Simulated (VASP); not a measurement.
# YSb (Fm-3m) in VASP: a series of runs

The runs below take YSb through single point, with LDA.

Program: VASP 6.6.1. These are calculated values, not measurements. Logs are shortened: lines on timing, memory, paths and dates and some standing lists are left out, and cuts for length are marked.

**1. The cell of the first run**

It takes space group Fm-3m (No. 225, cubic). The conventional cell has a = 6.251 Å, b = 6.251 Å, c = 6.251 Å, α = 90.00°, β = 90.00°, γ = 90.00°. Y (site symmetry m-3m) has 6 Sb at 3.13 Å within 4.1 Å. Within 4.1 Å of Sb (site symmetry m-3m) lie 6 Y at 3.13 Å.

**2. Single point, LDA**

The input, INCAR:

```
SYSTEM = YSb
PREC = Accurate
ENCUT = 500
EDIFF = 1E-6
ISMEAR = 1
SIGMA = 0.15
LREAL = .FALSE.
LASPH = .TRUE.
NELM = 120
ALGO = Normal
ISIF = 2
LWAVE = .FALSE.
LCHARG = .TRUE.
GGA = CA
LELF = .TRUE.
LVHAR = .TRUE.
NBANDS = 15
GGA_COMPAT = .FALSE.
```

The input, KPOINTS:

```
Automatic mesh
0
G
  8 8 8
  0 0 0
```

The input, POSCAR:

```
YSb
1.0
    0.0000000000      3.1256455574      3.1256455574
    3.1256455574      0.0000000000      3.1256455574
    3.1256455574      3.1256455574      0.0000000000
Y Sb
1 1
Direct
    0.5000000000      0.5000000000      0.5000000000
    0.0000000000      0.0000000000      0.0000000000
```

Potentials or basis: VASP PAW LDA potentials, release 64 (Y_sv, Sb).

Command:

```console
$ cat potpaw_LDA.64/Y_sv/POTCAR potpaw_LDA.64/Sb/POTCAR > POTCAR
$ mpirun -np 1 vasp_std > vasp.out
```

OUTCAR:

```text
SYSTEM = YSb
   PREC = Accurate
   ENCUT = 500
   EDIFF = 1E-6
   ISMEAR = 1
   LREAL = .FALSE.
   LASPH = .TRUE.
   NELM = 120
   ISIF = 2
   GGA = CA

 ion  position               nearest neighbor table
   1  0.500  0.500  0.500-   2 3.13   2 3.13   2 3.13   2 3.13   2 3.13   2 3.13
   2  0.000  0.000  0.000-   1 3.13   1 3.13   1 3.13   1 3.13   1 3.13   1 3.13

  LATTYP: Found a face centered cubic cell.
 ALAT       =     6.2512911148

  Lattice vectors:

 A1 = (   0.0000000000,   3.1256455574,   3.1256455574)
 A2 = (   3.1256455574,   0.0000000000,   3.1256455574)
 A3 = (   3.1256455574,   3.1256455574,   0.0000000000)

Analysis of symmetry for initial positions (statically):
=====================================================================
 Subroutine PRICEL returns:
 Original cell was already a primitive cell.

 Routine SETGRP: Setting up the symmetry group for a
 face centered cubic supercell.

 Subroutine GETGRP returns: Found 48 space group operations
 (whereof 48 operations were pure point group operations)
 out of a pool of 48 trial point group operations.

The static configuration has the point symmetry O_h .

Analysis of symmetry for dynamics (positions and initial velocities):
=====================================================================
 Subroutine PRICEL returns:
 Original cell was already a primitive cell.

 Routine SETGRP: Setting up the symmetry group for a
 face centered cubic supercell.

 Subroutine GETGRP returns: Found 48 space group operations
 (whereof 48 operations were pure point group operations)
 out of a pool of 48 trial point group operations.

The dynamic configuration has the point symmetry O_h .

 Subroutine INISYM returns: Found 48 space group operations
 (whereof 48 operations are pure point group operations),
 and found     1 'primitive' translations

----------------------------------------------------------------------------------------

                                     Primitive cell

  volume of cell :      61.0730

  direct lattice vectors                    reciprocal lattice vectors
     0.000000000  3.125645557  3.125645557    -0.159966954  0.159966954  0.159966954
     3.125645557  0.000000000  3.125645557     0.159966954 -0.159966954  0.159966954
     3.125645557  3.125645557  0.000000000     0.159966954  0.159966954 -0.159966954

  length of vectors
     4.420330338  4.420330338  4.420330338     0.277070892  0.277070892  0.277070892

  position of ions in fractional coordinates (direct lattice)
     0.500000000  0.500000000  0.500000000
     0.000000000  0.000000000  0.000000000

  ion indices of the primitive-cell ions
   primitive index   ion index
                 1           1
                 2           2

----------------------------------------------------------------------------------------

 KPOINTS: Automatic mesh

Automatic generation of k-mesh.
 Grid dimensions read from file:
 generate k-points for:    8    8    8

 Generating k-lattice:

  Cartesian coordinates                     Fractional coordinates (reciprocal lattice)
    -0.019995869  0.019995869  0.019995869     0.125000000  0.000000000  0.000000000
     0.019995869 -0.019995869  0.019995869     0.000000000  0.125000000  0.000000000
     0.019995869  0.019995869 -0.019995869     0.000000000  0.000000000  0.125000000

  Length of vectors
     0.034633862  0.034633862  0.034633862

  Shift w.r.t. Gamma in fractional coordinates (k-lattice)
     0.000000000  0.000000000  0.000000000

 Subroutine IBZKPT returns following result:
 ===========================================

 Found     29 irreducible k-points:

 Following reciprocal coordinates:
            Coordinates               Weight
  0.000000  0.000000  0.000000      1.000000
  0.125000  0.000000  0.000000      8.000000
  0.250000  0.000000  0.000000      8.000000
  0.375000  0.000000  0.000000      8.000000
  0.500000  0.000000  0.000000      4.000000
  0.125000  0.125000  0.000000      6.000000
[... 16 lines left out ...]
  0.500000  0.250000  0.125000     48.000000
 -0.375000  0.250000  0.125000     24.000000
 [... further k-points ...]
   k-points           NKPTS =     29   k-points in BZ     NKDIM =     29   number of bands    NBANDS=     15
   number of dos      NEDOS =    301   number of ions     NIONS =      2
   total plane-waves  NPLWV =  32768
   dimension x,y,z NGX =    32 NGY =   32 NGZ =   32
   dimension x,y,z NGXF=    64 NGYF=   64 NGZF=   64
   ions per type =               1   1
   NGX,Y,Z   is equivalent  to a cutoff of  12.04, 12.04, 12.04 a.u.
   NGXF,Y,Z  is equivalent  to a cutoff of  24.07, 24.07, 24.07 a.u.
 SYSTEM =  YSb
   PREC   = accura    normal or accurate (medium, high low for compatibility)
   ISTART =      0    job   : 0-new  1-cont  2-samecut
   ICHARG =      2    charge: 1-file 2-atom 10-const
   ISPIN  =      1    spin polarized calculation?
   LNONCOLLINEAR =      F non collinear calculations
   LSORBIT =      F    spin-orbit coupling
   LASPH  =      T    aspherical Exc in radial PAW
   ENCUT  =  500.0 eV  36.75 Ry    6.06 a.u.   8.06  8.06  8.06*2*pi/ulx,y,z
   NELM   =    120;   NELMIN=  2; NELMDL= -5     # of ELM steps
   EDIFF  = 0.1E-05   stopping-criterion for ELM
   LREAL  =      F    real-space projection
   EDIFFG = 0.1E-04   stopping-criterion for IOM
   NSW    =      0    number of steps for IOM
   IBRION =     -1    ionic relax: 0-MD 1-quasi-New 2-CG
   NFREE  =      0    steps in history (QN), initial steepest desc. (CG)
   ISIF   =      2    stress and relaxation
   ISYM   =      2    0-nonsym 1-usesym 2-fastsym
   POTIM  = 0.5000    time-step for ionic-motion
   TEBEG  =    0.0;   TEEND  =   0.0 temperature during run
   PSTRESS=    0.0 pullay stress
   NELECT =      16.0000    total number of electrons
   NUPDOWN=      -1.0000    fix difference up-down
   EMIN   =  10.00;   EMAX   =-10.00  energy-range for DOS
   EFERMI =   0.00;   METHOD = LEGACY
   ISMEAR =     1;   SIGMA  =   0.15  broadening in eV -4-tet -1-fermi 0-gaus
   EFERMI_NEDOS =   21; number of points for ismear=-14 and -15
   IALGO  =     38    algorithm
   IMIX   =      4    mixing-type and parameters
     AMIX     =   0.40;   BMIX     =  1.00
     AMIX_MAG =   1.60;   BMIX_MAG =  1.00
  volume/ion in A,a.u.               =      30.54       206.07
  Fermi-wavevector in a.u.,A,eV,Ry     =   1.047527  1.979538 14.929838  1.097312
  Thomas-Fermi vector in A             =   2.182411
   LORBIT       =      0    0 simple, 1 ext, 2 COOP (PROOUT), +10 PAW based schemes
   GGA     = CA    functional components
   LHFCALC =     F    Hartree Fock is set to
   AEXX    =    0.0000 exact exchange contribution
   IVDW    =     0    specifies the selected vdW correction
   LEPSILON=     F    determine dielectric tensor
   LRPA    =     F    only Hartree local field effects (RPA)
 non-spin polarized calculation
 Methfessel and Paxton  Order N= 1 SIGMA  =   0.15
  energy-cutoff  :      500.00
  volume of cell :       61.07
 maximum number of plane-waves:      1572
   NGX = 17   NGY = 17   NGZ = 17

 number of electron      16.0000000 magnetization

 Free energy of the ion-electron system (eV)
  ---------------------------------------------------
  ext. energy  EPLUGINS =         0.00000000
  ---------------------------------------------------
  free energy    TOTEN  =       -14.13683838 eV

  energy without entropy =      -14.13662920  energy(sigma->0) =      -14.13676865

 E-fermi :   4.7065     XC(G=0):  -9.7504

 val. band max:        4.7029606678   @ k =   0.1250   0.1250   0.0000
 cond. band min:       4.9339995700   @ k =   0.2500   0.2500   0.0000
 fundamental gap:      0.2310389022
 Fermi energy:         4.7064746821

 k-point     1 :       0.0000    0.0000    0.0000
  band No.  band energies     occupation
      1     -38.0201      2.00000
      2     -18.0945      2.00000
      3     -18.0945      2.00000
      4     -18.0945      2.00000
      5      -5.0097      2.00000
      6       5.4358     -0.00000
      7       5.4358     -0.00000
      8       5.4358     -0.00000
      9       5.7840     -0.00000
     10       5.7840     -0.00000
     11       5.7840     -0.00000
     12       6.3758     -0.00000
     13       6.3758     -0.00000
     14       8.3130      0.00000
     15      11.3218      0.00000

 k-point     2 :       0.1250    0.0000    0.0000
  band No.  band energies     occupation
      1     -38.0194      2.00000
      2     -18.1078      2.00000
      3     -18.0951      2.00000
      4     -18.0951      2.00000
      5      -4.8560      2.00000
      6       4.0825      2.00000
      7       4.5856      1.98313
      8       4.5856      1.98313
      9       6.0266     -0.00000
     10       6.0266     -0.00000
     11       6.2246     -0.00000
     12       7.3893     -0.00000
     13       7.3893     -0.00000
     14       9.3061      0.00000
     15      11.7340      0.00000

 k-point     3 :       0.2500    0.0000    0.0000
  band No.  band energies     occupation
      1     -38.0179      2.00000
      2     -18.1397      2.00000
      3     -18.0966      2.00000
      4     -18.0966      2.00000
      5      -4.4379      2.00000
      6       2.4504      2.00000
      7       3.7293      2.00000
      8       3.7293      2.00000
      9       6.4713     -0.00000
     10       6.4940     -0.00000
     11       6.4940     -0.00000
     12       8.9096      0.00000
     13       8.9096      0.00000
     14      10.3205      0.00000
     15      12.2394      0.00000
[... 343 lines left out ...]
 k-point    23 :       0.5000    0.2500    0.1250
  band No.  band energies     occupation
      1     -38.0155      2.00000
      2     -18.1613      2.00000
      3     -18.1212      2.00000
      4     -18.1043      2.00000
      5      -3.8438      2.00000
      6       1.4479      2.00000
      7       2.8954      2.00000
      8       3.2241      2.00000
      9       6.3787     -0.00000
     10       7.4968     -0.00000
     11       7.6043     -0.00000
     12       8.3768      0.00000
     13       9.3055      0.00000
     14      10.8670      0.00000
     15      11.7349      0.00000

 k-point    24 :      -0.3750    0.2500    0.1250
  band No.  band energies     occupation
      1     -38.0150      2.00000
      2     -18.1691      2.00000
      3     -18.1221      2.00000
      4     -18.1071      2.00000
      5      -3.6783      2.00000
      6       1.2142      2.00000
      7       2.6855      2.00000
      8       3.1035      2.00000
      9       6.9528     -0.00000
     10       7.0139     -0.00000
     11       7.7280      0.00000
     12       8.9861      0.00000
     13       9.1364      0.00000
     14      10.2527      0.00000
     15      12.4907      0.00000

 [... further k-points ...]
[... 5 lines left out ...]
  --------------------------------------------------------------------------------------
  -------------------------------------------------------------------------------------
  Total       -2.0008596     -2.0008596     -2.0008596     -0.0000000      0.0000000     -0.0000000
  in kB      -52.4901740    -52.4901740    -52.4901740     -0.0000000      0.0000000     -0.0000000
  external PRESSURE =     -52.4901740 kB  Pullay stress =       0.0000000 kB

 VOLUME and BASIS-vectors are now :
 -----------------------------------------------------------------------------
  energy-cutoff  :      500.00
  volume of cell :       61.07
      direct lattice vectors                 reciprocal lattice vectors
     0.000000000  3.125645557  3.125645557    -0.159966954  0.159966954  0.159966954
     3.125645557  0.000000000  3.125645557     0.159966954 -0.159966954  0.159966954
     3.125645557  3.125645557  0.000000000     0.159966954  0.159966954 -0.159966954

 POSITION                                       TOTAL-FORCE (eV/Angst)
 -----------------------------------------------------------------------------------
      3.12565      3.12565      3.12565        -0.000000      0.000000     -0.000000
      0.00000      0.00000      0.00000         0.000000     -0.000000      0.000000
 -----------------------------------------------------------------------------------
    total drift:                               -0.000000     -0.000000      0.000000

  FREE ENERGIE OF THE ION-ELECTRON SYSTEM (eV)
  ---------------------------------------------------
  free  energy   TOTEN  =       -14.1368383797 eV

  energy  without entropy=      -14.1366292004  energy(sigma->0) =      -14.13676865
```

Run time: 12 s. Hardware: 1 thread of Intel Xeon 8481C, shared host; peak memory 0.18 GiB.

Results:

```
Free energy            : -14.1368 eV
Pressure               : -5.2 GPa
Band gap on the k mesh : zero (bands 8 and 9 overlap by 1.10 eV)
```

Levels at points of the mesh, in eV from the Fermi level:
```csv
k point,band 4,band 5,band 6,band 7,band 8,band 9,band 10,band 11,band 12,band 13
"(0.00, 0.00, 0.00)",-22.80,-9.72,0.73,0.73,0.73,1.08,1.08,1.08,1.67,1.67
"(0.50, 0.00, 0.00)",-22.81,-8.35,-4.06,-1.70,-1.70,2.77,2.77,2.99,3.35,5.98
"(0.50, 0.50, 0.00)",-22.83,-8.62,-2.77,-0.69,-0.69,-0.37,2.45,2.69,3.38,3.38
```

Caveat: the cell stands under tension; spin-orbit coupling is left out, which moves the levels of the heavy elements.

[end of part 1 of 2]

The gap in the log of VASP goes by the Fermi energy; the results here count the filled bands.